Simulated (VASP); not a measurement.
Here is a VASP 6.6.1 calculation.

Contents of INCAR:

```
SYSTEM = W
ALGO     = Normal         ! electronic algorithm
EDIFF    = 1E-6           ! SCF threshold, eV
ENCUT    = 500            ! plane-wave cutoff, eV
GGA      = PE             ! functional
GGA_COMPAT= .False.      
ISIF     = 2              ! what is computed and relaxed
ISMEAR   = 1              ! smearing method
LASPH    = .True.         ! aspherical terms in the spheres
LCHARG   = .False.        ! write CHGCAR
LREAL    = .False.        ! projectors in reciprocal space
LWAVE    = .False.        ! write WAVECAR
NBANDS   = 13             ! bands
NELM     = 120            ! most SCF steps
PREC     = Accurate       ! precision mode
SIGMA    = 0.2            ! smearing width, eV
```

KPOINTS

```
k-points
0
Gamma
  18 18 18
  0 0 0
```

POSCAR

```
W
1.0
   -1.5917776721      1.5917776721      1.5917776721
    1.5917776721     -1.5917776721      1.5917776721
    1.5917776721      1.5917776721     -1.5917776721
W
1
Direct
    0.0000000000      0.0000000000      0.0000000000
```

Potentials or basis: VASP PAW PBE potentials, release 64 (W_sv).

Launch:

```sh
$ cat potpaw_PBE.64/W_sv/POTCAR > POTCAR
$ mpirun -np 1 vasp_std > vasp.out
```

Task: Predict the pressure.

Result: 0.5 GPa.

Task: Predict the band gap on the k mesh.

Result: Zero (bands 7 and 8 overlap by 6.24 eV).

Caveat: spin-orbit coupling is left out, which moves the levels of the heavy elements.

Cost: the PBE single point behind this took 20 s of wall time on one MPI rank of Intel Xeon (Emerald Rapids). The host was shared, so the time is rough.
